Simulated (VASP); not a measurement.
# HgTe (F-43m) in VASP: a series of runs

Runs on HgTe. Level: LDA. Tasks: relaxation of cell and atoms, single point.

Everything below comes from runs of VASP 6.6.1. Logs are shortened: lines on timing, memory, paths and dates and some standing lists are left out, and cuts for length are marked.

### Step 1. The cell of the first run

It takes space group F-43m (No. 216, cubic). The conventional cell has a = 6.435 Å, b = 6.435 Å, c = 6.435 Å, α = 90.00°, β = 90.00°, γ = 90.00°. Hg (site symmetry -43m) has 4 Te at 2.79 Å within 3.7 Å. Te (site symmetry -43m) has 4 Hg at 2.79 Å within 3.7 Å.

### Step 2. Relaxation of cell and atoms, LDA

INCAR reads:

```
SYSTEM = HgTe
PREC = Accurate
ENCUT = 600
EDIFF = 1E-7
ISMEAR = -1
SIGMA = 0.15
LREAL = .False.
LASPH = .True.
NELM = 80
ALGO = Normal
ISIF = 3
LWAVE = .False.
LCHARG = .False.
IBRION = 2
NSW = 80
EDIFFG = -0.001
```

KPOINTS reads:

```
Automatic mesh
0
Gamma
  12 12 12
  0 0 0
```

POSCAR reads:

```
HgTe
1.0
    0.0000000000      3.2173559185      3.2173559185
    3.2173559185      0.0000000000      3.2173559185
    3.2173559185      3.2173559185      0.0000000000
Hg Te
1 1
Direct
    0.0000000000      0.0000000000      0.0000000000
    0.7500000000      0.7500000000      0.7500000000
```

Potentials or basis: VASP PAW LDA potentials, release 64 (Hg, Te).

Launch:

```sh
$ cat potpaw_LDA.64/Hg/POTCAR potpaw_LDA.64/Te/POTCAR > POTCAR
$ mpirun -np 1 vasp_std > vasp.out
```

OUTCAR:

```text
SYSTEM = HgTe
   PREC = Accurate
   ENCUT = 600
   EDIFF = 1E-7
   ISMEAR = -1
   LREAL = .False.
   LASPH = .True.
   NELM = 80
   ISIF = 3
   IBRION = 2
   NSW = 80
   EDIFFG = -0.001

 ion  position               nearest neighbor table
   1  0.000  0.000  0.000-   2 2.79   2 2.79   2 2.79   2 2.79
   2  0.750  0.750  0.750-   1 2.79   1 2.79   1 2.79   1 2.79

  LATTYP: Found a face centered cubic cell.
 ALAT       =     6.4347118370

  Lattice vectors:

 A1 = (   0.0000000000,   3.2173559185,   3.2173559185)
 A2 = (   3.2173559185,   0.0000000000,   3.2173559185)
 A3 = (   3.2173559185,   3.2173559185,   0.0000000000)

Analysis of symmetry for initial positions (statically):
=====================================================================
 Subroutine PRICEL returns:
 Original cell was already a primitive cell.

 Routine SETGRP: Setting up the symmetry group for a
 face centered cubic supercell.

 Subroutine GETGRP returns: Found 24 space group operations
 (whereof 24 operations were pure point group operations)
 out of a pool of 48 trial point group operations.

The static configuration has the point symmetry T_d .

Analysis of symmetry for dynamics (positions and initial velocities):
=====================================================================
 Subroutine PRICEL returns:
 Original cell was already a primitive cell.

 Routine SETGRP: Setting up the symmetry group for a
 face centered cubic supercell.

 Subroutine GETGRP returns: Found 24 space group operations
 (whereof 24 operations were pure point group operations)
 out of a pool of 48 trial point group operations.

The dynamic configuration has the point symmetry T_d .

 Subroutine INISYM returns: Found 24 space group operations
 (whereof 24 operations are pure point group operations),
 and found     1 'primitive' translations

----------------------------------------------------------------------------------------

                                     Primitive cell

  volume of cell :      66.6081

  direct lattice vectors                    reciprocal lattice vectors
     0.000000000  3.217355919  3.217355919    -0.155407115  0.155407115  0.155407115
     3.217355919  0.000000000  3.217355919     0.155407115 -0.155407115  0.155407115
     3.217355919  3.217355919  0.000000000     0.155407115  0.155407115 -0.155407115

  length of vectors
     4.550028375  4.550028375  4.550028375     0.269173018  0.269173018  0.269173018

  position of ions in fractional coordinates (direct lattice)
     0.000000000  0.000000000  0.000000000
     0.750000000  0.750000000  0.750000000

  ion indices of the primitive-cell ions
   primitive index   ion index
                 1           1
                 2           2

----------------------------------------------------------------------------------------

 KPOINTS: Automatic mesh

Automatic generation of k-mesh.
 Grid dimensions read from file:
 generate k-points for:   12   12   12

 Generating k-lattice:

  Cartesian coordinates                     Fractional coordinates (reciprocal lattice)
    -0.012950593  0.012950593  0.012950593     0.083333333  0.000000000  0.000000000
     0.012950593 -0.012950593  0.012950593     0.000000000  0.083333333  0.000000000
     0.012950593  0.012950593 -0.012950593     0.000000000  0.000000000  0.083333333

  Length of vectors
     0.022431085  0.022431085  0.022431085

  Shift w.r.t. Gamma in fractional coordinates (k-lattice)
     0.000000000  0.000000000  0.000000000

 Subroutine IBZKPT returns following result:
 ===========================================

 Found     72 irreducible k-points:

 Following reciprocal coordinates:
            Coordinates               Weight
  0.000000  0.000000  0.000000      1.000000
  0.083333  0.000000  0.000000      8.000000
  0.166667  0.000000  0.000000      8.000000
  0.250000  0.000000  0.000000      8.000000
  0.333333  0.000000  0.000000      8.000000
  0.416667  0.000000  0.000000      8.000000
[... 16 lines left out ...]
  0.500000  0.166667  0.000000     24.000000
 -0.416667  0.166667  0.000000     24.000000
 [... further k-points ...]
   k-points           NKPTS =     72   k-points in BZ     NKDIM =     72   number of bands    NBANDS=     13
   number of dos      NEDOS =    301   number of ions     NIONS =      2
   total plane-waves  NPLWV =  46656
   dimension x,y,z NGX =    36 NGY =   36 NGZ =   36
   dimension x,y,z NGXF=    72 NGYF=   72 NGZF=   72
   ions per type =               1   1
   NGX,Y,Z   is equivalent  to a cutoff of  13.15, 13.15, 13.15 a.u.
   NGXF,Y,Z  is equivalent  to a cutoff of  26.31, 26.31, 26.31 a.u.
 SYSTEM =  HgTe
   PREC   = accura    normal or accurate (medium, high low for compatibility)
   ISTART =      0    job   : 0-new  1-cont  2-samecut
   ICHARG =      2    charge: 1-file 2-atom 10-const
   ISPIN  =      1    spin polarized calculation?
   LNONCOLLINEAR =      F non collinear calculations
[... 59 lines left out ...]
  -------------------------------------------------------------------------------------
  Total        0.1284434      0.1284434      0.1284434      0.0000000     -0.0000000      0.0000000
  in kB        3.0895485      3.0895485      3.0895485      0.0000000     -0.0000000      0.0000000
  external PRESSURE =       3.0895485 kB  Pullay stress =       0.0000000 kB

 VOLUME and BASIS-vectors are now :
 -----------------------------------------------------------------------------
  energy-cutoff  :      600.00
  volume of cell :       66.61
      direct lattice vectors                 reciprocal lattice vectors
     0.000000000  3.217355919  3.217355919    -0.155407115  0.155407115  0.155407115
     3.217355919  0.000000000  3.217355919     0.155407115 -0.155407115  0.155407115
     3.217355919  3.217355919  0.000000000     0.155407115  0.155407115 -0.155407115
[... 181 lines left out ...]
 POSITION                                       TOTAL-FORCE (eV/Angst)
 -----------------------------------------------------------------------------------
      0.00000      0.00000      0.00000         0.000000      0.000000      0.000000
      4.83652      4.83652      4.83652        -0.000000     -0.000000     -0.000000
 -----------------------------------------------------------------------------------
    total drift:                                0.000000      0.000000      0.000000

  FREE ENERGIE OF THE ION-ELECTRON SYSTEM (eV)
  ---------------------------------------------------
  free  energy   TOTEN  =        -5.0411297807 eV

  energy  without entropy=       -5.0333509123  energy(sigma->0) =       -5.03724035

--------------------------------------- Ionic step        7  -------------------------------------------

 number of electron      18.0000001 magnetization

 Free energy of the ion-electron system (eV)
  ---------------------------------------------------
  ext. energy  EPLUGINS =         0.00000000
  ---------------------------------------------------
  free energy    TOTEN  =        -5.04112979 eV

  energy without entropy =       -5.03335082  energy(sigma->0) =       -5.03724030

 E-fermi :   3.2177     XC(G=0):  -9.1314

 val. band max:        2.9768008327   @ k =   0.0000   0.0000   0.0000
 cond. band min:       3.3727195509   @ k =   0.0833   0.0000   0.0000
 fundamental gap:      0.3959187181
 Fermi energy:         3.2176726794

 k-point     1 :       0.0000    0.0000    0.0000
  band No.  band energies     occupation
      1      -9.1155      2.00000
      2      -4.4384      2.00000
      3      -4.4384      2.00000
      4      -4.4384      2.00000
      5      -3.8965      2.00000
      6      -3.8965      2.00000
      7       2.1275      1.99861
      8       2.9768      1.66566
      9       2.9768      1.66566
     10       2.9768      1.66566
     11       7.1233      0.00000
     12       7.1233      0.00000
     13       7.1233      0.00000

 k-point     2 :       0.0833    0.0000    0.0000
  band No.  band energies     occupation
      1      -9.0799      2.00000
      2      -4.4283      2.00000
      3      -4.4283      2.00000
      4      -4.4273      2.00000
      5      -3.8977      2.00000
      6      -3.8977      2.00000
      7       1.5262      1.99997
      8       2.8922      1.79505
      9       2.8922      1.79505
     10       3.3727      0.52476
     11       7.0127      0.00000
[... 339 lines left out ...]
 k-point    24 :      -0.4167    0.1667    0.0000
  band No.  band energies     occupation
      1      -8.4735      2.00000
      2      -4.2911      2.00000
      3      -4.2654      2.00000
      4      -3.9165      2.00000
      5      -3.8863      2.00000
      6      -3.5760      2.00000
      7      -2.4603      2.00000
      8       0.7655      2.00000
      9       1.7191      1.99991
     10       4.7222      0.00009
     11       7.4112      0.00000
     12       8.4961      0.00000
     13       9.5656      0.00000

 [... further k-points ...]

------------------------ aborting loop because EDIFF is reached ----------------------------------------

  FORCE on cell =-STRESS in cart. coord.  units (eV):
  Direction    XX          YY          ZZ          XY          YZ          ZX
  --------------------------------------------------------------------------------------
  -------------------------------------------------------------------------------------
  Total        0.0019021      0.0019021      0.0019021      0.0000000     -0.0000000      0.0000000
  in kB        0.0454548      0.0454548      0.0454548      0.0000000     -0.0000000      0.0000000
  external PRESSURE =       0.0454548 kB  Pullay stress =       0.0000000 kB

 VOLUME and BASIS-vectors are now :
 -----------------------------------------------------------------------------
  energy-cutoff  :      600.00
  volume of cell :       67.04
      direct lattice vectors                 reciprocal lattice vectors
     0.000000000  3.224356799  3.224356799    -0.155069687  0.155069687  0.155069687
     3.224356799 -0.000000000  3.224356799     0.155069687 -0.155069687  0.155069687
     3.224356799  3.224356799 -0.000000000     0.155069687  0.155069687 -0.155069687

 POSITION                                       TOTAL-FORCE (eV/Angst)
 -----------------------------------------------------------------------------------
      0.00000      0.00000      0.00000         0.000000      0.000000      0.000000
      4.83654      4.83654      4.83654        -0.000000     -0.000000     -0.000000
 -----------------------------------------------------------------------------------
    total drift:                                0.000000      0.000000      0.000000

  FREE ENERGIE OF THE ION-ELECTRON SYSTEM (eV)
  ---------------------------------------------------
  free  energy   TOTEN  =        -5.0411297870 eV

  energy  without entropy=       -5.0333508206  energy(sigma->0) =       -5.03724030

 reached required accuracy - stopping structural energy minimisation
```

Run time: 2.2 min. Hardware: 1 thread of Intel Xeon 8481C, shared host; peak memory 0.23 GiB.

What came out:

```yaml
Free_energy: -5.0411 eV
Relaxed_volume: 33.52 Å³/atom
Relaxed_cell: a = 4.560 Å, b = 4.560 Å, c = 4.560 Å, α = 60.00°, β = 60.00°, γ = 60.00°
Space_group_after_relaxing_to_0.1_Å: F-43m (No. 216)
Energy_gained_by_relaxing: 0.2 meV/atom
Ionic_steps: 7
Pressure_after_relaxing: 0.0 GPa
Band_gap_on_the_k_mesh: zero (filled and empty bands touch)
```

The path:
| step | energy change (eV) | largest force (eV/Å) | pressure (GPa) | volume (Å³) |
| --- | --- | --- | --- | --- |
| 1 | 0.0000 | 0.0000 | 0.31 | 66.61 |
| 2 | -0.0004 | 0.0000 | -0.12 | 67.23 |
| 3 | -0.0004 | 0.0000 | -0.02 | 67.05 |
| 4 | -0.0004 | 0.0000 | 0.02 | 67.02 |
| 5 | -0.0004 | 0.0000 | 0.02 | 67.03 |
| 6 | -0.0004 | 0.0000 | 0.01 | 67.04 |
| 7 | -0.0004 | 0.0000 | 0.00 | 67.04 |

Final structure:
```yaml
crystal:
  lattice:
    - [0.00000, 3.22436, 3.22436]
    - [3.22436, 0.00000, 3.22436]
    - [3.22436, 3.22436, 0.00000]
  atoms:
    - { symbol: Hg, position: [0.00000, 0.00000, 0.00000] }
    - { symbol: Te, position: [0.75000, 0.75000, 0.75000] }
```

Levels at points of the mesh, in eV from the Fermi level:
```csv
k point,band 5,band 6,band 7,band 8,band 9,band 10,band 11,band 12,band 13
"(0.00, 0.00, 0.00)",-7.11,-7.11,-1.09,-0.24,-0.24,-0.24,3.91,3.91,3.91
"(0.50, 0.00, 0.00)",-7.09,-6.81,-5.83,-1.25,-1.25,0.36,4.71,4.71,6.39
"(0.50, 0.50, 0.00)",-7.05,-6.66,-5.76,-2.57,-2.57,1.58,2.06,7.81,8.54
```

Caveat: semilocal functionals underestimate gaps, and a narrow one can read as zero; spin-orbit coupling is left out, which moves the levels of the heavy elements.

### Step 3. Single point, LDA

This run uses another cell than the first one, of 29.12 Å³/atom.

INCAR reads:

```
ALGO = Normal
EDIFF = 1E-6
ENCUT = 500
GGA = CA
GGA_COMPAT = False
ISIF = 2
ISMEAR = -1
LASPH = True
LCHARG = False
LREAL = False
LWAVE = False
NBANDS = 16
NELM = 120
PREC = Accurate
SIGMA = 0.15
```

KPOINTS reads:

```
k-points
0
Gamma
  12 12 12
```

POSCAR reads:

```
HgTe
1.0
    0.0000000000      3.0765893436      3.0765893436
    3.0765893436      0.0000000000      3.0765893436
    3.0765893436      3.0765893436      0.0000000000
Hg Te
1 1
Direct
    0.0000000000      0.0000000000      0.0000000000
    0.7500000000      0.7500000000      0.7500000000
```

Potentials or basis: VASP PAW LDA potentials, release 64 (Hg, Te).

Launch:

```sh
$ cat potpaw_LDA.64/Hg/POTCAR potpaw_LDA.64/Te/POTCAR > POTCAR
$ mpirun -np 1 vasp_std > vasp.out
```

Wall time 36 s (1 thread of Intel Xeon 8481C, shared host); peak memory 0.2 GiB.

The run converged. Its results:

| Property | Result |
| --- | --- |
| Free energy | -4.8137 eV |
| Pressure | 9.5 GPa |
| Band gap on the k mesh | zero (filled and empty bands touch) |

Levels at points of the mesh, in eV from the Fermi level:
```tsv
k point	band 7	band 8	band 9	band 10	band 11	band 12
(0.00, 0.00, 0.00)	-0.73	-0.24	-0.24	-0.24	3.60	3.60
(0.50, 0.00, 0.00)	-6.87	-1.57	-1.57	0.36	4.53	4.53
(0.50, 0.50, 0.00)	-6.59	-3.25	-3.25	1.43	1.68	8.41
```

Caveat: the cell stands under pressure; semilocal functionals underestimate gaps, and a narrow one can read as zero; spin-orbit coupling is left out, which moves the levels of the heavy elements.

### Step 4. Relaxation of cell and atoms, LDA, target pressure 9 GPa, at which the enthalpy is minimised

INCAR reads:

```
SYSTEM = HgTe
ALGO = Normal
EDIFF = 1E-7
EDIFFG = -0.001
ENCUT = 500
GGA = CA
GGA_COMPAT = .False.
IBRION = 2
ISIF = 3
ISMEAR = -1
LASPH = .True.
LCHARG = .False.
LREAL = .False.
LWAVE = .False.
NELM = 120
NELMIN = 4
NSW = 80
PREC = Accurate
PSTRESS = 90.0
SIGMA = 0.15
```

KPOINTS reads:

```
k-points
0
Gamma
  12 12 12
  0 0 0
```

POSCAR reads:

```
HgTe
1.0
    0.0000000000      3.2177784144      3.2177784144
    3.2177784144      0.0000000000      3.2177784144
    3.2177784144      3.2177784144      0.0000000000
Hg Te
1 1
Direct
    0.0000000000      0.0000000000      0.0000000000
    0.7500000000      0.7500000000      0.7500000000
```

Launch:

```sh
$ cat potpaw_LDA.64/Hg/POTCAR potpaw_LDA.64/Te/POTCAR > POTCAR
$ mpirun -np 1 vasp_std > vasp.out
```

Run time: 4.9 min. Hardware: 1 thread of Intel Xeon 8481C, shared host; peak memory 0.22 GiB.

The run converged. Its results:

```yaml
Free_energy: -4.8338 eV
Relaxed_volume: 29.28 Å³/atom
Relaxed_cell: a = 4.359 Å, b = 4.359 Å, c = 4.359 Å, α = 60.00°, β = 60.00°, γ = 60.00°
Space_group_after_relaxing_to_0.1_Å: F-43m (No. 216)
Energy_change_on_relaxing_the_run_minimises_the_enthalpy: +103.5 meV/atom
Ionic_steps: 11
Pressure_after_relaxing: 9.0 GPa
Band_gap_on_the_k_mesh: zero (filled and empty bands touch)
```

Step by step:
```
step  energy change (eV)  largest force (eV/Å)  pressure (GPa)  volume (Å³)
   1              0.0000                0.0000            0.27        66.63
   2              1.0468                0.0000           27.17        50.61
   3              0.1935                0.0000            8.64        58.80
   4              0.2041                0.0000            8.92        58.60
   5              0.2128                0.0000            9.16        58.45
   6              0.2001                0.0000            8.82        58.68
   7              0.2067                0.0000            8.98        58.56
   8              0.2073                0.0000            9.01        58.55
   9              0.2071                0.0000            9.01        58.55
  10              0.2069                0.0000            9.01        58.55
  11              0.2069                0.0000            9.00        58.55
```

Final structure:
```cif
data_structure
_symmetry_space_group_name_H-M 'P 1'
_symmetry_Int_Tables_number 1
_cell_length_a 4.3587
_cell_length_b 4.3587
_cell_length_c 4.3587
_cell_angle_alpha 60.000
_cell_angle_beta 60.000
_cell_angle_gamma 60.000
_cell_volume 58.55
loop_
_atom_site_label
_atom_site_type_symbol
_atom_site_fract_x
_atom_site_fract_y
_atom_site_fract_z
_atom_site_occupancy
Hg1 Hg 0.00000 0.00000 0.00000 1
Te1 Te 0.75000 0.75000 0.75000 1
```

Levels at points of the mesh, in eV from the Fermi level:
```tsv
k point	band 5	band 6	band 7	band 8	band 9	band 10	band 11	band 12	band 13
(0.00, 0.00, 0.00)	-7.86	-7.86	-0.74	-0.24	-0.24	-0.24	3.62	3.62	3.62
(0.50, 0.00, 0.00)	-7.83	-7.46	-6.83	-1.56	-1.56	0.36	4.54	4.54	6.20
(0.50, 0.50, 0.00)	-7.77	-7.24	-6.56	-3.22	-3.22	1.44	1.69	8.38	9.10
```

Caveat: the cell is relaxed towards a set pressure, so the run minimises the enthalpy, not the energy; semilocal functionals underestimate gaps, and a narrow one can read as zero; spin-orbit coupling is left out, which moves the levels of the heavy elements.

### Step 5. The runs side by side

```tsv
task	cell	cutoff (eV)	gap on the mesh (eV)	pressure (GPa)
relaxation of cell and atoms	relaxed from a = 4.550 Å, angles 60.0°, 2 atoms	600	none	0.0
single point	a = 4.351 Å, angles 60.0°, 2 atoms	500	none	9.5
relaxation of cell and atoms	relaxed to 9 GPa from a = 4.551 Å, angles 60.0°, 2 atoms	500	none	9.0
```

Alike in all rows: level LDA; potentials or basis VASP PAW LDA potentials, release 64 (Hg, Te); no spin polarisation; k mesh 12 × 12 × 12; smearing fermi-dirac 0.15 eV.

Caveats: semilocal functionals underestimate gaps, and a narrow one can read as zero; spin-orbit coupling is left out, which moves the levels of the heavy elements; the cell stands under pressure (at least some runs); the cell is relaxed towards a set pressure, so the run minimises the enthalpy, not the energy (at least some runs).

Total energies depend on the potentials used, so only differences within one code and one set of settings carry meaning.

The gap in the log of VASP goes by the Fermi energy; the results here count the filled bands.